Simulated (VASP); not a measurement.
A run of VASP 6.6.1 is set up as follows.

The input INCAR:

```
ALGO = Normal
EDIFF = 1E-7
EDIFFG = -0.002
ENCUT = 520
GGA = PS
GGA_COMPAT = False
IBRION = 2
ISIF = 2
ISMEAR = 0
LASPH = True
LCHARG = False
LREAL = False
LWAVE = False
NELM = 120
NELMIN = 4
NSW = 60
PREC = Accurate
SIGMA = 0.02
```

The input KPOINTS:

```
k-points
0
Gamma
  9 9 4
```

The input POSCAR:

```
AlN
1.0
    3.1449155735      0.0000000000      0.0000000000
   -1.5724577868      2.7235767794      0.0000000000
    0.0000000000      0.0000000000      4.9512681128
Al N
2 2
Direct
    0.3333333333      0.6666666667     -0.0014795330
    0.6666666667      0.3333333333      0.4985204670
    0.3333333333      0.6666666667      0.3834795330
    0.6666666667      0.3333333333      0.8834795330
```

Potentials or basis: VASP PAW PBE potentials, release 64 (Al, N).

Command:

```bash
$ cat potpaw_PBE.64/Al/POTCAR potpaw_PBE.64/N/POTCAR > POTCAR
$ mpirun -np 1 vasp_std > vasp.out
```

Question: Estimate the band gap on the k mesh.

Answer: 3.91 eV.

Question: What does it give for the energy gained by relaxing?

Answer: 0.0 meV/atom.

Final structure:
```
CELL_PARAMETERS angstrom
3.14492 0.00000 0.00000
-1.57246 2.72358 0.00000
0.00000 0.00000 4.95127
ATOMIC_POSITIONS crystal
Al 0.33333 0.66667 0.99845
Al 0.66667 0.33333 0.49845
N 0.33333 0.66667 0.38355
N 0.66667 0.33333 0.88355
```

Caveat: the cell differs from its parent crystal (strained cell).

Run time: the PBEsol relaxation behind this (4 atoms in its input) needed 30 s (wall time) on one MPI rank of Intel Xeon 8259CL. The host was shared with other jobs, which can slow a run.
